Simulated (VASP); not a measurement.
Here is a VASP 6.6.1 calculation.

INCAR

```
PREC = Accurate
ENCUT = 500
EDIFF = 1E-6
ISMEAR = 0
SIGMA = 0.2
LREAL = F
LASPH = T
NELM = 120
ALGO = Normal
ISIF = 2
LWAVE = F
LCHARG = T
GGA = PE
LELF = T
LVHAR = T
NBANDS = 21
GGA_COMPAT = F
```

The input KPOINTS:

```
regular mesh
0
Gamma
  5 5 5
```

The input POSCAR:

```
Si3Ge
1.0
    4.0995416486      0.0000000000      0.0000000000
    0.0000000000      4.0995416486      0.0000000000
    0.0000000000      0.0000000000      3.8562273002
Si Ge
3 1
Direct
    0.0000000000      0.5000000000      0.5000000000
    0.5000000000      0.0000000000      0.5000000000
    0.5000000000      0.5000000000      0.0000000000
    0.0000000000      0.0000000000      0.0000000000
```

Potentials or basis: VASP PAW PBE potentials, release 64 (Si, Ge_d).

Command:

```sh
$ cat potpaw_PBE.64/Si/POTCAR potpaw_PBE.64/Ge_d/POTCAR > POTCAR
$ mpirun -np 1 vasp_std > vasp.out
```

(1) Estimate the band gap on the k mesh.

(2) What does it give for the pressure?

Results:

(1) zero (bands 13 and 14 overlap by 3.22 eV).

(2) -0.5 GPa.

Timing: the PBE single point behind this (4 atoms in its input) took 18 s on one MPI rank of Intel Xeon 8481C. The host was shared with other jobs, which can slow a run.
